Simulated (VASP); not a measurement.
Wanted: the native input for a VASP 6.6.1 run.

- Task: relaxation of cell and atoms
- Functional: PBE
- Potentials or basis: VASP PAW PBE potentials, release 64 (Pt, C)
- Cutoff: 600 eV
- k mesh: 8 × 8 × 8
- Occupations: gaussian, width 0.1 eV
- Spin: no spin polarisation
- Dipole correction: no
- Further INCAR settings: ALGO = Normal; EDIFF = 1e-07; IBRION = 2; EDIFFG = -0.01; NSW = 100; ISIF = 3

The structure of Pt2C lies in POSCAR:

```
Pt2C
1.0
    0.0000000000      4.4403982249      4.4403982249
    4.4403982249      0.0000000000      4.4403982249
    4.4403982249      4.4403982249      0.0000000000
Pt C
4 2
Direct
    0.6250000000      0.6250000000      0.6250000000
    0.6250000000      0.6250000000      0.1250000000
    0.6250000000      0.1250000000      0.6250000000
    0.1250000000      0.6250000000      0.6250000000
    0.7500000000      0.7500000000      0.7500000000
    0.5000000000      0.5000000000      0.5000000000
```

These files were run (other wordings do the same):

INCAR

```
SYSTEM = Pt2C
ALGO     = Normal         ! electronic algorithm
EDIFF    = 1E-7           ! SCF threshold, eV
EDIFFG   = -0.01          ! ionic threshold
ENCUT    = 600            ! plane-wave cutoff, eV
GGA      = PE             ! functional
GGA_COMPAT= .FALSE.      
IBRION   = 2              ! ionic algorithm
ISIF     = 3              ! what is computed and relaxed
ISMEAR   = 0              ! smearing method
LASPH    = .TRUE.         ! aspherical terms in the spheres
LCHARG   = .FALSE.        ! write CHGCAR
LREAL    = .FALSE.        ! projectors in reciprocal space
LWAVE    = .FALSE.        ! write WAVECAR
NELM     = 120            ! most SCF steps
NELMIN   = 4            
NSW      = 100            ! ionic steps
PREC     = Accurate       ! precision mode
SIGMA    = 0.1            ! smearing width, eV
```

KPOINTS

```
k-points
0
G
  8 8 8
  0 0 0
```

Potentials or basis: VASP PAW PBE potentials, release 64 (Pt, C).

Run with:

```sh
$ cat potpaw_PBE.64/Pt/POTCAR potpaw_PBE.64/C/POTCAR > POTCAR
$ mpirun -np 1 vasp_std > vasp.out
```

Results of the run:

* Relaxed volume: 29.16 Å³/atom
* Relaxed cell: a = 6.278 Å, b = 6.278 Å, c = 6.278 Å, α = 60.00°, β = 60.00°, γ = 60.00°
* Space group after relaxing (to 0.1 Å): Fd-3m (No. 227)
* Energy gained by relaxing: 0.0 meV/atom
* Ionic steps: 3
* Pressure after relaxing: 0.0 GPa
* Band gap on the k mesh: zero (bands 24 and 25 overlap by 1.19 eV)

Caveat: spin-orbit coupling is left out, which moves the levels of the heavy elements.

Wall time 12 min on 1 thread of Intel Xeon 8259CL, on a shared host, peak memory 0.45 GiB.
